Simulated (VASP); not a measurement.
Set up this calculation in VASP 6.6.1, as the native input.

```
Task                   : relaxation of cell and atoms
Functional             : PBE
Potentials or basis    : VASP PAW PBE potentials, release 64 (Ta_pv, As)
Cutoff                 : 500 eV
k mesh                 : 4 × 4 × 4
Occupations            : gaussian, width 0.1 eV
Spin                   : no spin polarisation
Dipole correction      : no
Further INCAR settings : ALGO = Normal; EDIFF = 1e-07; IBRION = 2; EDIFFG = -0.04; NSW = 90; ISIF = 3
```

The structure of TaAs3 lies in POSCAR:

```
TaAs3
1.0
    4.2595802583      0.0000000000      0.0000000000
    0.0000000000      4.2595802583      0.0000000000
    0.0000000000      0.0000000000      4.2595802583
Ta As
1 3
Direct
    0.0000000000      0.0000000000      0.0000000000
    0.0000000000      0.5000000000      0.5000000000
    0.5000000000      0.0000000000      0.5000000000
    0.5000000000      0.5000000000      0.0000000000
```

One way to write it, as run:

INCAR

```
SYSTEM = TaAs3
  ALGO = Normal
  EDIFF = 1E-7
  EDIFFG = -0.04
  ENCUT = 500
  GGA = PE
  GGA_COMPAT = .FALSE.
  IBRION = 2
  ISIF = 3
  ISMEAR = 0
  LASPH = .TRUE.
  LCHARG = .FALSE.
  LREAL = .FALSE.
  LWAVE = .FALSE.
  NELM = 120
  NELMIN = 4
  NSW = 90
  PREC = Accurate
  SIGMA = 0.1
```

KPOINTS

```
k-points
0
G
  4 4 4
  0 0 0
```

Potentials or basis: VASP PAW PBE potentials, release 64 (Ta_pv, As).

The run is started by

```bash
$ cat potpaw_PBE.64/Ta_pv/POTCAR potpaw_PBE.64/As/POTCAR > POTCAR
$ mpirun -np 1 vasp_std > vasp.out
```

Results of the run:

```
Relaxed volume                        : 18.22 Å³/atom
Relaxed cell                          : a = 4.177 Å, b = 4.177 Å, c = 4.177 Å, α = 90.00°, β = 90.00°, γ = 90.00°
Space group after relaxing (to 0.1 Å) : Pm-3m (No. 221)
Energy gained by relaxing             : 20.8 meV/atom
Ionic steps                           : 3
Pressure after relaxing               : 0.0 GPa
Band gap on the k mesh                : zero (bands 13 and 14 overlap by 1.16 eV)
```

Caveat: the k points lie up to 0.38 Å⁻¹ apart in the final cell, too coarse for converged energies and pressures of a metal; the highest band is partly filled, so the run has too few bands; spin-orbit coupling is left out, which moves the levels of the heavy elements.

Wall time 46 s on 1 thread of AMD EPYC (Zen 4) (shared host), peak memory 0.16 GiB.
